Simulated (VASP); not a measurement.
# Ca4In3GeAu4 (a cell with a defect) in VASP: a series of runs, part 2 of 2

VASP 6.6.1. The steps go on from the part before.

### 3 Single point, PBE

The input, INCAR:

```
SYSTEM = Ca4In3GeAu4
ALGO = Normal
EDIFF = 1E-6
ENCUT = 410
GGA = PE
GGA_COMPAT = .False.
ISIF = 2
ISMEAR = -1
LASPH = .True.
LCHARG = .False.
LREAL = .False.
LWAVE = .False.
NBANDS = 80
NELM = 120
PREC = Accurate
SIGMA = 0.1
```

The input, KPOINTS:

```
k-points
0
Gamma
  2 3 2
  0 0 0
```

The input, POSCAR:

```
Ca4In3GeAu4
1.0
    6.9107010000      0.0714170000     -0.0871130000
    0.0444450000      4.4185750000     -0.0074020000
   -0.0990550000     -0.0135240000      8.1843710000
In Ge Ca Au
3 1 4 4
Direct
    0.1701602846      0.2436500226      0.0786923846
    0.6610970960      0.2625243999      0.4333275406
    0.8255536961      0.7173877851      0.9186114075
    0.3312034678      0.7217228710      0.5727738051
    0.0335545995      0.2453371054      0.6625088265
    0.4939371902      0.7026650817      0.2113188023
    0.5131721149      0.2234880177      0.7885818251
    0.9861551400      0.7421762899      0.3016741936
    0.2704958661      0.2168590777      0.3972273370
    0.2186292466      0.7451077566      0.8917739356
    0.7772471721      0.2481032481      0.1131670098
    0.7385580651      0.7669221164      0.6071052701
```

Potentials or basis: VASP PAW PBE potentials, release 64 (In_d, Ge_d, Ca_sv, Au).

On the command line:

```sh
$ cat potpaw_PBE.64/In_d/POTCAR potpaw_PBE.64/Ge_d/POTCAR potpaw_PBE.64/Ca_sv/POTCAR potpaw_PBE.64/Au/POTCAR > POTCAR
$ mpirun -np 1 vasp_std > vasp.out
```

OUTCAR:

```text
SYSTEM = Ca4In3GeAu4
   EDIFF = 1E-6
   ENCUT = 410
   GGA = PE
   ISIF = 2
   ISMEAR = -1
   LASPH = .True.
   LREAL = .False.
   NELM = 120
   PREC = Accurate

 ion  position               nearest neighbor table
   1  0.170  0.244  0.079-   9 2.68  10 2.70  10 2.73  11 2.74   8 3.13   8 3.18   6 3.22   3 3.38
                             7 3.40   6 3.40   5 3.51   3 3.58
   2  0.661  0.263  0.433-  12 2.65  12 2.70   9 2.72  11 2.76   6 2.87   7 3.11   5 3.15   4 3.25
                             6 3.28   8 3.32   8 3.37
[... 893 lines left out ...]
 -----------------------------------------------------------------------------
  energy-cutoff  :      410.00
  volume of cell :      249.85
      direct lattice vectors                 reciprocal lattice vectors
     6.910701000  0.071417000 -0.087113000     0.144740188 -0.001452964  0.001749382
     0.044445000  4.418575000 -0.007402000    -0.002334713  0.226341372  0.000345754
    -0.099055000 -0.013524000  8.184371000     0.001538477  0.000189240  0.122203032

 POSITION                                       TOTAL-FORCE (eV/Angst)
 -----------------------------------------------------------------------------------
      1.17896      1.08767      0.62742         0.527142     -0.204731     -0.814426
      4.53739      1.20134      3.48698         0.928958     -0.527357     -0.131412
      5.64605      3.21637      7.44103        -0.247667      0.719008      0.676724
      2.26419      3.20489      4.65360        -0.099561      0.105653      0.065354
      0.17717      1.07748      5.41748        -0.469262     -0.127548      1.041127
      3.42375      3.13720      1.68128        -0.514897      1.219659     -0.721450
      3.47820      1.01348      6.40769        -0.160996      0.266404      0.556409
      6.81813      3.34571      2.37761         0.004540      0.051888      0.342526
      1.83961      0.97215      3.22589         0.358523      0.056240      0.100170
      1.45566      3.29587      7.27405         0.812284     -0.140469     -0.389603
      5.37114      1.15024      0.85666        -0.663219     -0.939704     -0.138186
      5.07790      3.43324      4.89876        -0.475845     -0.479043     -0.587234
 -----------------------------------------------------------------------------------
    total drift:                                0.000513     -0.001056      0.000106

  FREE ENERGIE OF THE ION-ELECTRON SYSTEM (eV)
  ---------------------------------------------------
  free  energy   TOTEN  =       -39.0217397374 eV

  energy  without entropy=      -38.8432097464  energy(sigma->0) =      -38.93247474
```

OSZICAR:

```text
N       E                     dE             d eps       ncg     rms          rms(c)
DAV:   1     0.162111509525E+04    0.16211E+04   -0.54851E+04  1544   0.216E+03
DAV:   2     0.227469413816E+03   -0.13936E+04   -0.13474E+04  1288   0.720E+02
DAV:   3    -0.155505517826E+02   -0.24302E+03   -0.23358E+03  1456   0.224E+02
DAV:   4    -0.414546429827E+02   -0.25904E+02   -0.25505E+02  1928   0.717E+01
DAV:   5    -0.437591537260E+02   -0.23045E+01   -0.22983E+01  2152   0.165E+01    0.175E+01
DAV:   6    -0.392574264038E+02    0.45017E+01   -0.31987E+01  1560   0.218E+01    0.101E+01
DAV:   7    -0.391080004712E+02    0.14943E+00   -0.28855E+00  1784   0.732E+00    0.496E+00
DAV:   8    -0.390325910062E+02    0.75409E-01   -0.36475E-01  1736   0.309E+00    0.118E+00
DAV:   9    -0.390215449405E+02    0.11046E-01   -0.73853E-02  1968   0.156E+00    0.529E-01
DAV:  10    -0.390216098510E+02   -0.64911E-04   -0.53829E-03  1776   0.421E-01    0.242E-01
DAV:  11    -0.390217192220E+02   -0.10937E-03   -0.11165E-03  2136   0.180E-01    0.582E-02
DAV:  12    -0.390217339497E+02   -0.14728E-04   -0.11889E-04  1800   0.670E-02    0.231E-02
DAV:  13    -0.390217383087E+02   -0.43590E-05   -0.15896E-05  1616   0.220E-02    0.709E-03
DAV:  14    -0.390217396570E+02   -0.13483E-05   -0.14992E-06   928   0.916E-03    0.274E-03
DAV:  15    -0.390217397374E+02   -0.80419E-07   -0.50076E-07   832   0.450E-03
   1 F= -.39021740E+02 E0= -.38932475E+02  d E =-.178530E+00
```

Run time: 2.2 min. Hardware: 1 thread of Intel Xeon (Emerald Rapids), shared host; peak memory 0.32 GiB.

Results:

- Free energy: -39.0217 eV
- Pressure: 12.3 GPa
- Largest force: 1.508 eV/Å
- Band gap on the k mesh: zero (an odd number of electrons rules out a gap without spin polarisation)

Forces on the atoms (eV/Å):
```
In   0.527 -0.205 -0.814
In   0.929 -0.527 -0.131
In  -0.248  0.719  0.677
Ge  -0.100  0.106  0.065
Ca  -0.469 -0.128  1.041
Ca  -0.515  1.220 -0.721
Ca  -0.161  0.266  0.556
Ca   0.005  0.052  0.343
Au   0.359  0.056  0.100
Au   0.812 -0.140 -0.390
Au  -0.663 -0.940 -0.138
Au  -0.476 -0.479 -0.587
```

Caveat: the k points lie up to 0.47 Å⁻¹ apart, too coarse for converged energies and pressures of a metal; spin-orbit coupling is left out, which moves the levels of the heavy elements.
